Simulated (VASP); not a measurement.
# Al (Pm-3m) in VASP: relaxation of cell and atoms with PBE

Aim: the relaxation of cell and atoms of Al with PBE.

Program: VASP 6.6.1. These are calculated values, not measurements. Logs are shortened: lines on timing, memory, paths and dates and some standing lists are left out, and cuts for length are marked.

## (1) The cell of the first run

Symmetry: Pm-3m, No. 221, cubic system. The conventional cell has a = 2.611 Å, b = 2.611 Å, c = 2.611 Å, α = 90.00°, β = 90.00°, γ = 90.00°. Within 3.4 Å of Al (site symmetry m-3m) lie 6 Al at 2.61 Å.

This isn't the form of Al at room conditions, which is fcc.

## (2) Relaxation of cell and atoms, PBE

INCAR reads:

```
PREC = Accurate ; ENCUT = 500
EDIFF = 1E-7 ; ISMEAR = -1
SIGMA = 0.08 ; LREAL = F
LASPH = T ; NELM = 120
ALGO = Normal ; ISIF = 3
LWAVE = F ; LCHARG = F
GGA = PE ; IBRION = 2
NSW = 60 ; EDIFFG = -0.005
GGA_COMPAT = F ; NELMIN = 4
```

KPOINTS reads:

```
regular mesh
0
Gamma
  16 16 16
```

POSCAR reads:

```
Al
1.0
    2.6111317591      0.0000000000      0.0000000000
    0.0000000000      2.6111317591      0.0000000000
    0.0000000000      0.0000000000      2.6111317591
Al
1
Direct
    0.0000000000      0.0000000000      0.0000000000
```

Potentials or basis: VASP PAW PBE potentials, release 64 (Al).

The run is started by

```sh
cat potpaw_PBE.64/Al/POTCAR > POTCAR
mpirun -np 1 vasp_std > vasp.out
```

OUTCAR:

```text
PREC = Accurate
   ENCUT = 500
   EDIFF = 1E-7
   ISMEAR = -1
   LREAL = F
   LASPH = T
   NELM = 120
   ISIF = 3
   GGA = PE
   IBRION = 2
   NSW = 60
   EDIFFG = -0.005
   NELMIN = 4

 ion  position               nearest neighbor table
   1  0.000  0.000  0.000-

  LATTYP: Found a simple cubic cell.
 ALAT       =     2.6111317591

  Lattice vectors:

 A1 = (   2.6111317591,   0.0000000000,   0.0000000000)
 A2 = (   0.0000000000,   2.6111317591,   0.0000000000)
 A3 = (   0.0000000000,   0.0000000000,   2.6111317591)

Analysis of symmetry for initial positions (statically):
=====================================================================
 Subroutine PRICEL returns:
 Original cell was already a primitive cell.

 Routine SETGRP: Setting up the symmetry group for a
 simple cubic supercell.

 Subroutine GETGRP returns: Found 48 space group operations
 (whereof 48 operations were pure point group operations)
 out of a pool of 48 trial point group operations.

The static configuration has the point symmetry O_h .

Analysis of symmetry for dynamics (positions and initial velocities):
=====================================================================
 Subroutine PRICEL returns:
 Original cell was already a primitive cell.

 Routine SETGRP: Setting up the symmetry group for a
 simple cubic supercell.

 Subroutine GETGRP returns: Found 48 space group operations
 (whereof 48 operations were pure point group operations)
 out of a pool of 48 trial point group operations.

The dynamic configuration has the point symmetry O_h .

 Subroutine INISYM returns: Found 48 space group operations
 (whereof 48 operations are pure point group operations),
 and found     1 'primitive' translations

----------------------------------------------------------------------------------------

                                     Primitive cell

  volume of cell :      17.8027

  direct lattice vectors                    reciprocal lattice vectors
     2.611131759  0.000000000  0.000000000     0.382975695  0.000000000  0.000000000
     0.000000000  2.611131759  0.000000000     0.000000000  0.382975695  0.000000000
     0.000000000  0.000000000  2.611131759     0.000000000  0.000000000  0.382975695

  length of vectors
     2.611131759  2.611131759  2.611131759     0.382975695  0.382975695  0.382975695

  position of ions in fractional coordinates (direct lattice)
     0.000000000  0.000000000  0.000000000

  ion indices of the primitive-cell ions
   primitive index   ion index
                 1           1

----------------------------------------------------------------------------------------

 KPOINTS: regular mesh

Automatic generation of k-mesh.
 Grid dimensions read from file:
 generate k-points for:   16   16   16

 Generating k-lattice:

  Cartesian coordinates                     Fractional coordinates (reciprocal lattice)
     0.023935981  0.000000000  0.000000000     0.062500000  0.000000000  0.000000000
     0.000000000  0.023935981  0.000000000     0.000000000  0.062500000  0.000000000
     0.000000000  0.000000000  0.023935981     0.000000000  0.000000000  0.062500000

  Length of vectors
     0.023935981  0.023935981  0.023935981

  Shift w.r.t. Gamma in fractional coordinates (k-lattice)
     0.000000000  0.000000000  0.000000000

 Subroutine IBZKPT returns following result:
 ===========================================

 Found    165 irreducible k-points:

 Following reciprocal coordinates:
            Coordinates               Weight
  0.000000  0.000000  0.000000      1.000000
  0.062500  0.000000  0.000000      6.000000
  0.125000  0.000000  0.000000      6.000000
  0.187500  0.000000  0.000000      6.000000
  0.250000  0.000000  0.000000      6.000000
  0.312500  0.000000  0.000000      6.000000
[... 16 lines left out ...]
  0.437500  0.125000  0.000000     24.000000
  0.500000  0.125000  0.000000     12.000000
 [... further k-points ...]
   k-points           NKPTS =    165   k-points in BZ     NKDIM =    165   number of bands    NBANDS=      5
   number of dos      NEDOS =    301   number of ions     NIONS =      1
   total plane-waves  NPLWV =   8000
   dimension x,y,z NGX =    20 NGY =   20 NGZ =   20
   dimension x,y,z NGXF=    40 NGYF=   40 NGZF=   40
   ions per type =               1
   NGX,Y,Z   is equivalent  to a cutoff of  12.73, 12.73, 12.73 a.u.
   NGXF,Y,Z  is equivalent  to a cutoff of  25.47, 25.47, 25.47 a.u.
 SYSTEM =  unknown system
   PREC   = accura    normal or accurate (medium, high low for compatibility)
   ISTART =      0    job   : 0-new  1-cont  2-samecut
   ICHARG =      2    charge: 1-file 2-atom 10-const
   ISPIN  =      1    spin polarized calculation?
   LNONCOLLINEAR =      F non collinear calculations
   LSORBIT =      F    spin-orbit coupling
   LASPH  =      T    aspherical Exc in radial PAW
   ENCUT  =  500.0 eV  36.75 Ry    6.06 a.u.   4.76  4.76  4.76*2*pi/ulx,y,z
   NELM   =    120;   NELMIN=  4; NELMDL= -5     # of ELM steps
   EDIFF  = 0.1E-06   stopping-criterion for ELM
   LREAL  =      F    real-space projection
   EDIFFG = -.5E-02   stopping-criterion for IOM
   NSW    =     60    number of steps for IOM
   IBRION =      2    ionic relax: 0-MD 1-quasi-New 2-CG
   NFREE  =      1    steps in history (QN), initial steepest desc. (CG)
   ISIF   =      3    stress and relaxation
   ISYM   =      2    0-nonsym 1-usesym 2-fastsym
   POTIM  = 0.5000    time-step for ionic-motion
   TEBEG  =    0.0;   TEEND  =   0.0 temperature during run
   PSTRESS=    0.0 pullay stress
   NELECT =       3.0000    total number of electrons
   NUPDOWN=      -1.0000    fix difference up-down
   EMIN   =  10.00;   EMAX   =-10.00  energy-range for DOS
   EFERMI =   0.00;   METHOD = LEGACY
   ISMEAR =    -1;   SIGMA  =   0.08  broadening in eV -4-tet -1-fermi 0-gaus
   EFERMI_NEDOS =   21; number of points for ismear=-14 and -15
   IALGO  =     38    algorithm
   IMIX   =      4    mixing-type and parameters
     AMIX     =   0.40;   BMIX     =  1.00
     AMIX_MAG =   1.60;   BMIX_MAG =  1.00
  volume/ion in A,a.u.               =      17.80       120.14
  Fermi-wavevector in a.u.,A,eV,Ry     =   0.904246  1.708777 11.124944  0.817660
  Thomas-Fermi vector in A             =   2.027669
   LORBIT       =      0    0 simple, 1 ext, 2 COOP (PROOUT), +10 PAW based schemes
   GGA     = PE    functional components
   LHFCALC =     F    Hartree Fock is set to
   AEXX    =    0.0000 exact exchange contribution
   IVDW    =     0    specifies the selected vdW correction
   LEPSILON=     F    determine dielectric tensor
   LRPA    =     F    only Hartree local field effects (RPA)
 conjugate gradient relaxation of ions
 non-spin polarized calculation
  energy-cutoff  :      500.00
  volume of cell :       17.80
 maximum number of plane-waves:       468
 NGX is ok and might be reduce to    20

--------------------------------------- Ionic step        1  -------------------------------------------

 number of electron       3.0000000 magnetization

 Free energy of the ion-electron system (eV)
  ---------------------------------------------------
  ext. energy  EPLUGINS =         0.00000000
  ---------------------------------------------------
  free energy    TOTEN  =        -3.31667102 eV

  energy without entropy =       -3.30713329  energy(sigma->0) =       -3.31190216

------------------------ aborting loop because EDIFF is reached ----------------------------------------

  FORCE on cell =-STRESS in cart. coord.  units (eV):
  Direction    XX          YY          ZZ          XY          YZ          ZX
  --------------------------------------------------------------------------------------
  -------------------------------------------------------------------------------------
  Total        1.0315433      1.0315433      1.0315433      0.0000000     -0.0000000      0.0000000
  in kB       92.8349915     92.8349915     92.8349915      0.0000000     -0.0000000      0.0000000
  external PRESSURE =      92.8349915 kB  Pullay stress =       0.0000000 kB
[... 125 lines left out ...]
  energy  without entropy=       -3.3673026677  energy(sigma->0) =       -3.37261495

--------------------------------------- Ionic step        5  -------------------------------------------

 number of electron       3.0000000 magnetization

 Free energy of the ion-electron system (eV)
  ---------------------------------------------------
  ext. energy  EPLUGINS =         0.00000000
  ---------------------------------------------------
  free energy    TOTEN  =        -3.37793690 eV

  energy without entropy =       -3.36732811  energy(sigma->0) =       -3.37263250

 E-fermi :   5.6366     XC(G=0):  -9.4213

 val. band max:        5.5798189355   @ k =   0.3125   0.1250   0.0625
 cond. band min:       5.6490178320   @ k =   0.5000   0.5000   0.1250
 fundamental gap:      0.0691988965
 Fermi energy:         5.6366405103

 k-point     1 :       0.0000    0.0000    0.0000
  band No.  band energies     occupation
      1      -3.8977      2.00000
      2      13.6394      0.00000
      3      13.6394      0.00000
      4      14.7709      0.00000
      5      14.7709      0.00000

 k-point     2 :       0.0625    0.0000    0.0000
  band No.  band energies     occupation
      1      -3.8205      2.00000
      2      12.2607      0.00000
      3      13.7043      0.00000
      4      14.8358      0.00000
      5      14.8358      0.00000
[... 169 lines left out ...]
 k-point    24 :       0.5000    0.1250    0.0000
  band No.  band energies     occupation
      1       0.7532      2.00000
      2       1.8517      2.00000
      3      13.9202      0.00000
      4      16.4328      0.00000
      5      18.5224      0.00000

 [... further k-points ...]

------------------------ aborting loop because EDIFF is reached ----------------------------------------

  FORCE on cell =-STRESS in cart. coord.  units (eV):
  Direction    XX          YY          ZZ          XY          YZ          ZX
  --------------------------------------------------------------------------------------
  -------------------------------------------------------------------------------------
  Total        0.0000586      0.0000586      0.0000586      0.0000000     -0.0000000      0.0000000
  in kB        0.0046546      0.0046546      0.0046546      0.0000000     -0.0000000      0.0000000
  external PRESSURE =       0.0046546 kB  Pullay stress =       0.0000000 kB
[... 16 lines left out ...]
  FREE ENERGIE OF THE ION-ELECTRON SYSTEM (eV)
  ---------------------------------------------------
  free  energy   TOTEN  =        -3.3779368971 eV

  energy  without entropy=       -3.3673281061  energy(sigma->0) =       -3.37263250

 reached required accuracy - stopping structural energy minimisation
```

Wall time 35 s (1 thread of Intel Xeon 8481C, shared host); peak memory 0.13 GiB.

Results:

```yaml
Free_energy: -3.3779 eV
Relaxed_volume: 20.17 Å³/atom
Relaxed_cell: a = 2.722 Å, b = 2.722 Å, c = 2.722 Å, α = 90.00°, β = 90.00°, γ = 90.00°
Space_group_after_relaxing_to_0.1_Å: Pm-3m (No. 221)
Energy_gained_by_relaxing: 61.3 meV/atom
Ionic_steps: 5
Pressure_after_relaxing: 0.0 GPa
Band_gap_on_the_k_mesh: zero (an odd number of electrons rules out a gap without spin polarisation)
```

Step by step:
| step | energy change (eV) | largest force (eV/Å) | pressure (GPa) | volume (Å³) |
| --- | --- | --- | --- | --- |
| 1 | 0.0000 | 0.0000 | 9.28 | 17.80 |
| 2 | -0.0597 | 0.0000 | -1.14 | 20.60 |
| 3 | -0.0613 | 0.0000 | 0.05 | 20.15 |
| 4 | -0.0613 | 0.0000 | -0.09 | 20.20 |
| 5 | -0.0613 | 0.0000 | 0.00 | 20.17 |

Final structure:
```cif
data_structure
_symmetry_space_group_name_H-M 'P 1'
_symmetry_Int_Tables_number 1
_cell_length_a 2.7220
_cell_length_b 2.7220
_cell_length_c 2.7220
_cell_angle_alpha 90.000
_cell_angle_beta 90.000
_cell_angle_gamma 90.000
_cell_volume 20.17
loop_
_atom_site_label
_atom_site_type_symbol
_atom_site_fract_x
_atom_site_fract_y
_atom_site_fract_z
_atom_site_occupancy
Al1 Al 0.00000 0.00000 0.00000 1
```

The gap in the log of VASP goes by the Fermi energy; the results here count the filled bands.